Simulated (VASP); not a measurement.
# MgS (Niningerite) (Fm-3m) in VASP: a series of runs

The runs below take MgS (Niningerite) through dielectric tensor, elastic constants, with PBEsol.

All numbers are computed with VASP 6.6.1; they aren't measurements. Logs are shortened: lines on timing, memory, paths and dates and some standing lists are left out, and cuts for length are marked.

## (1) The cell of the first run

It takes space group Fm-3m (No. 225, cubic). Conventional cell: a = 5.203 Å, b = 5.203 Å, c = 5.203 Å, α = 90.00°, β = 90.00°, γ = 90.00°. S (site symmetry m-3m) has 6 Mg at 2.60 Å within 3.4 Å. Within 3.4 Å of Mg (site symmetry m-3m) lie 6 S at 2.60 Å.

## (2) Dielectric tensor, PBEsol

Input file INCAR:

```
SYSTEM = MgS
ALGO = Normal
EDIFF = 1E-8
ENCUT = 520
GGA = PS
ISIF = 2
ISMEAR = 0
LASPH = .TRUE.
LCHARG = .FALSE.
LEPSILON = .TRUE.
LREAL = .FALSE.
LWAVE = .FALSE.
NELM = 80
PREC = Accurate
SIGMA = 0.01
```

Input file KPOINTS:

```
k-points
0
G
  9 9 9
  0 0 0
```

Input file POSCAR:

```
MgS
1.0
    0.0000000000      2.6016500000      2.6016500000
    2.6016500000      0.0000000000      2.6016500000
    2.6016500000      2.6016500000      0.0000000000
S Mg
1 1
Direct
    0.5000000000      0.5000000000      0.5000000000
    0.0000000000      0.0000000000      0.0000000000
```

Potentials or basis: VASP PAW PBE potentials, release 64 (S, Mg).

Launch:

```sh
cat potpaw_PBE.64/S/POTCAR potpaw_PBE.64/Mg/POTCAR > POTCAR
mpirun -np 1 vasp_std > vasp.out
```

OUTCAR:

```text
SYSTEM = MgS
   EDIFF = 1E-8
   ENCUT = 520
   GGA = PS
   ISIF = 2
   ISMEAR = 0
   LASPH = .TRUE.
   LEPSILON = .TRUE.
   LREAL = .FALSE.
   NELM = 80
   PREC = Accurate

 ion  position               nearest neighbor table
   1  0.500  0.500  0.500-   2 2.60   2 2.60   2 2.60   2 2.60   2 2.60   2 2.60
   2  0.000  0.000  0.000-   1 2.60   1 2.60   1 2.60   1 2.60   1 2.60   1 2.60

  LATTYP: Found a face centered cubic cell.
 ALAT       =     5.2033000000

  Lattice vectors:

 A1 = (   0.0000000000,   2.6016500000,   2.6016500000)
 A2 = (   2.6016500000,   0.0000000000,   2.6016500000)
 A3 = (   2.6016500000,   2.6016500000,   0.0000000000)

Analysis of symmetry for initial positions (statically):
[... 33 lines left out ...]
                                     Primitive cell

  volume of cell :      35.2190

  direct lattice vectors                    reciprocal lattice vectors
     0.000000000  2.601650000  2.601650000    -0.192185728  0.192185728  0.192185728
     2.601650000  0.000000000  2.601650000     0.192185728 -0.192185728  0.192185728
     2.601650000  2.601650000  0.000000000     0.192185728  0.192185728 -0.192185728

  length of vectors
     3.679288715  3.679288715  3.679288715     0.332875446  0.332875446  0.332875446

  position of ions in fractional coordinates (direct lattice)
[... 8 lines left out ...]
----------------------------------------------------------------------------------------

 KPOINTS: k-points

Automatic generation of k-mesh.
 Grid dimensions read from file:
 generate k-points for:    9    9    9

 Generating k-lattice:

  Cartesian coordinates                     Fractional coordinates (reciprocal lattice)
    -0.021353970  0.021353970  0.021353970     0.111111111  0.000000000  0.000000000
     0.021353970 -0.021353970  0.021353970     0.000000000  0.111111111  0.000000000
     0.021353970  0.021353970 -0.021353970     0.000000000  0.000000000  0.111111111

  Length of vectors
     0.036986161  0.036986161  0.036986161

  Shift w.r.t. Gamma in fractional coordinates (k-lattice)
     0.000000000  0.000000000  0.000000000

 Subroutine IBZKPT returns following result:
 ===========================================

 Found     35 irreducible k-points:

 Following reciprocal coordinates:
            Coordinates               Weight
  0.000000  0.000000  0.000000      1.000000
  0.111111  0.000000  0.000000      8.000000
  0.222222  0.000000  0.000000      8.000000
  0.333333  0.000000  0.000000      8.000000
  0.444444  0.000000  0.000000      8.000000
  0.111111  0.111111  0.000000      6.000000
[... 16 lines left out ...]
 -0.333333  0.333333  0.000000     12.000000
  0.444444  0.444444  0.000000      6.000000
 [... further k-points ...]
   k-points           NKPTS =     35   k-points in BZ     NKDIM =     35   number of bands    NBANDS=      8
   number of dos      NEDOS =    301   number of ions     NIONS =      2
   total plane-waves  NPLWV =  21952
   dimension x,y,z NGX =    28 NGY =   28 NGZ =   28
   dimension x,y,z NGXF=    56 NGYF=   56 NGZF=   56
   ions per type =               1   1
   NGX,Y,Z   is equivalent  to a cutoff of  12.65, 12.65, 12.65 a.u.
   NGXF,Y,Z  is equivalent  to a cutoff of  25.30, 25.30, 25.30 a.u.
 SYSTEM =  MgS
   PREC   = accura    normal or accurate (medium, high low for compatibility)
   ISTART =      0    job   : 0-new  1-cont  2-samecut
   ICHARG =      2    charge: 1-file 2-atom 10-const
   ISPIN  =      1    spin polarized calculation?
   LNONCOLLINEAR =      F non collinear calculations
   LSORBIT =      F    spin-orbit coupling
   LASPH  =      T    aspherical Exc in radial PAW
   ENCUT  =  520.0 eV  38.22 Ry    6.18 a.u.   6.84  6.84  6.84*2*pi/ulx,y,z
   NELM   =     80;   NELMIN=  2; NELMDL= -5     # of ELM steps
   EDIFF  = 0.1E-07   stopping-criterion for ELM
   LREAL  =      F    real-space projection
   EDIFFG = 0.1E-06   stopping-criterion for IOM
   NSW    =      0    number of steps for IOM
   IBRION =     -1    ionic relax: 0-MD 1-quasi-New 2-CG
[... 8 lines left out ...]
   EMIN   =  10.00;   EMAX   =-10.00  energy-range for DOS
   EFERMI =   0.00;   METHOD = LEGACY
   ISMEAR =     0;   SIGMA  =   0.01  broadening in eV -4-tet -1-fermi 0-gaus
   EFERMI_NEDOS =   21; number of points for ismear=-14 and -15
   IALGO  =     38    algorithm
   IMIX   =      4    mixing-type and parameters
     AMIX     =   0.40;   BMIX     =  1.00
     AMIX_MAG =   1.60;   BMIX_MAG =  1.00
  volume/ion in A,a.u.               =      17.61       118.83
  Fermi-wavevector in a.u.,A,eV,Ry     =   0.998878  1.887606 13.575323  0.997758
  Thomas-Fermi vector in A             =   2.131131
   LORBIT       =      0    0 simple, 1 ext, 2 COOP (PROOUT), +10 PAW based schemes
   GGA     = PS    functional components
   LHFCALC =     F    Hartree Fock is set to
   AEXX    =    0.0000 exact exchange contribution
   IVDW    =     0    specifies the selected vdW correction
   LEPSILON=     T    determine dielectric tensor
   LRPA    =     F    only Hartree local field effects (RPA)
 non-spin polarized calculation
 Gauss-broadening in eV      SIGMA  =   0.01
  energy-cutoff  :      520.00
  volume of cell :       35.22
 maximum number of plane-waves:       958
   NGX = 13   NGY = 13   NGZ = 13

--------------------------------------- Ionic step        1  -------------------------------------------

 number of electron       8.0000000 magnetization

 E-fermi :   3.7890     XC(G=0):  -9.8366

 val. band max:        3.6749867150   @ k =   0.0000   0.0000   0.0000
 cond. band min:       6.5092716776   @ k =   0.4444   0.4444   0.0000
 fundamental gap:      2.8342849625
 Fermi energy:         3.7889910945

 k-point     1 :       0.0000    0.0000    0.0000
  band No.  band energies     occupation
      1      -9.0082      2.00000
      2       3.6750      2.00000
      3       3.6750      2.00000
      4       3.6750      2.00000
      5       7.2682      0.00000
      6      11.5294      0.00000
      7      11.5294      0.00000
      8      11.5294      0.00000

 k-point     2 :       0.1111    0.0000    0.0000
  band No.  band energies     occupation
      1      -8.8869      2.00000
      2       2.7909      2.00000
      3       3.5922      2.00000
      4       3.5922      2.00000
      5       7.9596      0.00000
      6      11.2289      0.00000
      7      11.7474      0.00000
      8      11.7474      0.00000

 k-point     3 :       0.2222    0.0000    0.0000
  band No.  band energies     occupation
      1      -8.5502      2.00000
      2       1.2149      2.00000
      3       3.4001      2.00000
      4       3.4001      2.00000
      5       8.5206      0.00000
      6      11.5799      0.00000
      7      11.5799      0.00000
      8      11.5852      0.00000

 k-point     4 :       0.3333    0.0000    0.0000
  band No.  band energies     occupation
      1      -8.0962      2.00000
      2      -0.2179      2.00000
      3       3.2064      2.00000
      4       3.2064      2.00000
      5       8.3173      0.00000
      6      10.9344      0.00000
      7      10.9344      0.00000
      8      12.9536      0.00000

 k-point     5 :       0.4444    0.0000    0.0000
  band No.  band energies     occupation
      1      -7.7372      2.00000
      2      -1.0980      2.00000
      3       3.0912      2.00000
      4       3.0912      2.00000
      5       8.1054      0.00000
      6      10.5511      0.00000
      7      10.5511      0.00000
      8      13.7048      0.00000
[... 177 lines left out ...]
 k-point    22 :      -0.4444    0.3333    0.0000
  band No.  band energies     occupation
      1      -7.3445      2.00000
      2      -0.2617      2.00000
      3       0.8470      2.00000
      4       2.2605      2.00000
      5       7.4424      0.00000
      6       9.9020      0.00000
      7      13.4382      0.00000
      8      13.4831      0.00000

 k-point    23 :      -0.3333    0.3333    0.0000
  band No.  band energies     occupation
      1      -7.3746      2.00000
      2      -0.0054      2.00000
      3       0.2973      2.00000
      4       2.5191      2.00000
      5       8.0123      0.00000
      6      11.3136      0.00000
      7      12.5237      0.00000
      8      12.8183      0.00000

 k-point    24 :       0.4444    0.4444    0.0000
  band No.  band energies     occupation
      1      -7.3716      2.00000
      2      -0.4885      2.00000
      3       2.0056      2.00000
      4       2.0056      2.00000
      5       6.5093      0.00000
      6       7.9811      0.00000
      7      15.1932      0.00000
      8      16.3767      0.00000

 [... further k-points ...]

  FORCE on cell =-STRESS in cart. coord.  units (eV):
  Direction    XX          YY          ZZ          XY          YZ          ZX
  --------------------------------------------------------------------------------------
  -------------------------------------------------------------------------------------
  Total       -0.2496878     -0.2496878     -0.2496878      0.0000000      0.0000000      0.0000000
  in kB      -11.3587688    -11.3587688    -11.3587688      0.0000000      0.0000000      0.0000000
  external PRESSURE =     -11.3587688 kB  Pullay stress =       0.0000000 kB

 VOLUME and BASIS-vectors are now :
 -----------------------------------------------------------------------------
  energy-cutoff  :      520.00
  volume of cell :       35.22
      direct lattice vectors                 reciprocal lattice vectors
     0.000000000  2.601650000  2.601650000    -0.192185728  0.192185728  0.192185728
     2.601650000  0.000000000  2.601650000     0.192185728 -0.192185728  0.192185728
     2.601650000  2.601650000  0.000000000     0.192185728  0.192185728 -0.192185728

 POSITION                                       TOTAL-FORCE (eV/Angst)
 -----------------------------------------------------------------------------------
      2.60165      2.60165      2.60165         0.000000     -0.000000      0.000000
      0.00000      0.00000      0.00000        -0.000000      0.000000     -0.000000
 -----------------------------------------------------------------------------------
    total drift:                                0.000000      0.000000      0.000000

  FREE ENERGIE OF THE ION-ELECTRON SYSTEM (eV)
  ---------------------------------------------------
  free  energy   TOTEN  =        -9.0735227918 eV

  energy  without entropy=       -9.0735227918  energy(sigma->0) =       -9.07352279

 HEAD OF MICROSCOPIC STATIC DIELECTRIC TENSOR (INDEPENDENT PARTICLE, excluding Hartree and local field effects)
 ------------------------------------------------------
           6.084444    -0.000000    -0.000000
          -0.000000     6.084444    -0.000000
           0.000000     0.000000     6.084444
 ------------------------------------------------------

 Free energy of the ion-electron system (eV)
  ---------------------------------------------------
  ---------------------------------------------------
  free energy    TOTEN  =        -0.47829486 eV

  energy without entropy =       -0.47829486

------------------------ aborting loop because EDIFF is reached ----------------------------------------

--------------------------------------- Ionic step        2  -------------------------------------------

------------------------ aborting loop because EDIFF is reached ----------------------------------------

--------------------------------------- Ionic step        3  -------------------------------------------

 Free energy of the ion-electron system (eV)
  ---------------------------------------------------
  ---------------------------------------------------
  free energy    TOTEN  =        -0.47829488 eV

  energy without entropy =       -0.47829488

------------------------ aborting loop because EDIFF is reached ----------------------------------------

 PIEZOELECTRIC TENSOR FIELD DIRECTION 3  (e Angst)
 -----------------------------------------------------------------------------
    -0.00005  0.00000  0.00000           (  0.00001  0.00000  0.00000)
     0.00000 -0.00005 -0.00000           (  0.00000  0.00001  0.00000)
     0.00000 -0.00000 -0.00149           (  0.00000  0.00000  0.00000)

 PIEZOELECTRIC TENSOR FIELD DIRECTION 3  (C/m^2)
 -----------------------------------------------------------------------------
    -0.00002  0.00000  0.00000
     0.00000 -0.00002 -0.00000
     0.00000 -0.00000 -0.00068

 MACROSCOPIC STATIC DIELECTRIC TENSOR (including local field effects in DFT)
 ------------------------------------------------------
           5.497152     0.000000     0.000000
           0.000000     5.497152     0.000000
           0.000000     0.000000     5.497152
 ------------------------------------------------------

 PIEZOELECTRIC TENSOR (including local field effects)  for field in x, y, z        (e  Angst)
          XX          YY          ZZ          XY          YZ          ZX
  --------------------------------------------------------------------------------
  x     0.00000     0.00000     0.00000     0.00000     0.00000     0.00000
  y     0.00000     0.00000     0.00000     0.00000     0.00000     0.00000
  z     0.00000     0.00000     0.00000     0.00000     0.00000     0.00000

 PIEZOELECTRIC TENSOR (including local field effects)  for field in x, y, z        (C/m^2)
          XX          YY          ZZ          XY          YZ          ZX
  --------------------------------------------------------------------------------
  x     0.00000     0.00000     0.00000     0.00000     0.00000     0.00000
  y     0.00000     0.00000     0.00000     0.00000     0.00000     0.00000
  z     0.00000     0.00000     0.00000     0.00000     0.00000     0.00000

 BORN EFFECTIVE CHARGES (including local field effects) (in |e|, cummulative output)
 ---------------------------------------------------------------------------------
 ion    1
    1    -2.31733     0.00000     0.00000
    2    -0.00000    -2.31733     0.00000
    3     0.00000    -0.00000    -2.31733
 ion    2
    1     2.31733     0.00000    -0.00000
    2     0.00000     2.31733     0.00000
    3     0.00000     0.00000     2.31733
```

Wall time 3.1 min (1 thread of Intel Xeon Platinum 8375C at 2.90GHz (Ice Lake), shared host); peak memory 0.21 GiB.

What came out:

```
Band gap on the k mesh                  : 2.83 eV, indirect (least direct gap 3.59 eV)
Electronic dielectric tensor (diagonal) : 5.50
Born charges (mean of the diagonal)     : S -2.32; Mg +2.32 e
```

Electronic dielectric tensor:
```
5.50 0.00 0.00
0.00 5.50 0.00
0.00 0.00 5.50
```

Born effective charge tensors (e):
atom 1, S
```
-2.32  0.00  0.00
 0.00 -2.32  0.00
 0.00  0.00 -2.32
```
atom 2, Mg
```
2.32 0.00 0.00
0.00 2.32 0.00
0.00 0.00 2.32
```

Caveat: the PAW data sets were made with another functional, which shifts forces and pressure a little. A k mesh can miss the band edges.

## (3) Elastic constants, PBEsol

Input file INCAR:

```
SYSTEM = MgS
PREC     = Accurate       ! precision mode
ENCUT    = 600            ! plane-wave cutoff, eV
EDIFF    = 1E-8           ! SCF threshold, eV
ISMEAR   = 0              ! smearing method
SIGMA    = 0.01           ! smearing width, eV
LREAL    = .False.        ! projectors in reciprocal space
LASPH    = .True.         ! aspherical terms in the spheres
NELM     = 100            ! most SCF steps
ALGO     = Normal         ! electronic algorithm
ISIF     = 3              ! what is computed and relaxed
LWAVE    = .False.        ! write WAVECAR
LCHARG   = .True.         ! write CHGCAR
GGA      = PS             ! functional
IBRION   = 6              ! ionic algorithm
NFREE    = 2            
POTIM    = 0.015          ! step
NSW      = 1              ! ionic steps
```

Input file KPOINTS:

```
Automatic mesh
0
Gamma
  7 7 7
  0 0 0
```

POSCAR is that of step 2.

Potentials or basis: VASP PAW PBE potentials, release 64 (S, Mg).

Launch:

```sh
cat potpaw_PBE.64/S/POTCAR potpaw_PBE.64/Mg/POTCAR > POTCAR
mpirun -np 1 vasp_std > vasp.out
```

Run time: 6.3 min. Hardware: 1 thread of Intel Xeon Platinum 8375C at 2.90GHz (Ice Lake), shared host; peak memory 0.23 GiB.

Results (log left out):

```
Elastic constants C11, C12, C44                         : 144, 40, 54 GPa
Voigt bulk modulus                                      : 75 GPa
Highest phonon frequency at Γ, LO-TO splitting left out : 234 cm⁻¹
```

Phonon frequencies in cm⁻¹ (negative: imaginary):
```
              q point        frequencies
(0.000, 0.000, 0.000)  0 0 0 234 234 234
```

Elastic tensor in Voigt notation (GPa, in the Cartesian axes of the cell as first typed):
```
144  40  40   0   0   0
 40 144  40   0   0   0
 40  40 144   0   0   0
  0   0   0  54   0   0
  0   0   0   0  54   0
  0   0   0   0   0  54
```

Clamped-ion elastic tensor (GPa):
```
144  40  40   0   0   0
 40 144  40   0   0   0
 40  40 144   0   0   0
  0   0   0  54   0   0
  0   0   0   0  54   0
  0   0   0   0   0  54
```

Pressure term: the cell is under a tension of 1.1 GPa (a pressure of −1.1 GPa), the mean of the first three numbers on the first "in kB" line of OUTCAR. That line isn't among those quoted here. With IBRION = 6, VASP's tables follow a convention in which the nine constants of the upper-left block (C11, C12, …, C33) lack the cell's pressure, while stability, moduli and sound speeds follow from the slopes of stress against strain, which include it. So 1.1 GPa was taken from those nine, and the others, such as C44, are unchanged. That makes C11 144 GPa in place of 145, and the Voigt bulk modulus 75 GPa in place of 76.

Caveat: the cell is under stress, which shifts elastic constants; the PAW data sets were made with another functional, which shifts forces and pressure a little.
